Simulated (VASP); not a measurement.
Ta:

```xyz
1
Lattice="-1.6513 1.6513 1.6513 1.6513 -1.6513 1.6513 1.6513 1.6513 -1.6513" Properties=species:S:1:pos:R:3 pbc="T T T"
Ta    0.0000    0.0000    0.0000
```

| Property | Result |
| --- | --- |
| Program | VASP 6.6.1 |
| Task | relaxation of cell and atoms |
| Functional | PBEsol |
| Potentials or basis | VASP PAW PBE potentials, release 64 (Ta_pv) |
| Cutoff | 500 eV |
| k mesh | 12 × 12 × 12 |
| Occupations | gaussian, width 0.1 eV |
| Spin | no spin polarisation |

At the start: pressure -4.6 GPa; volume 18.01 Å³/atom.

**Question.** How do energy, volume and symmetry change on relaxing?

**Answer.** Over 4 steps the energy falls by 6.3 meV/atom and the volume is 17.58 Å³/atom (-2.4 %); space group Im-3m (No. 229, to 0.1 Å) before and after.

The path:
```
step  energy change (eV)  largest force (eV/Å)  pressure (GPa)  volume (Å³)
   1              0.0000                0.0000           -4.62        18.01
   2              0.0249                0.0000           11.82        16.69
   3             -0.0063                0.0000           -0.08        17.59
   4             -0.0063                0.0000            0.02        17.58
```

Final structure:
```
Ta
1.0
    -1.63799    1.63799    1.63799
     1.63799   -1.63799    1.63799
     1.63799    1.63799   -1.63799
Ta
1
Direct
  0.00000 0.00000 0.00000
```

Caveat: the PAW data sets were made with another functional, which shifts forces and pressure a little.

Run time: the PBEsol cell relaxation behind this took 25 s (wall time) on one MPI rank of Intel Xeon (Emerald Rapids). Command: `mpirun -np 1 vasp_std > vasp.out`. The host was shared with other jobs.
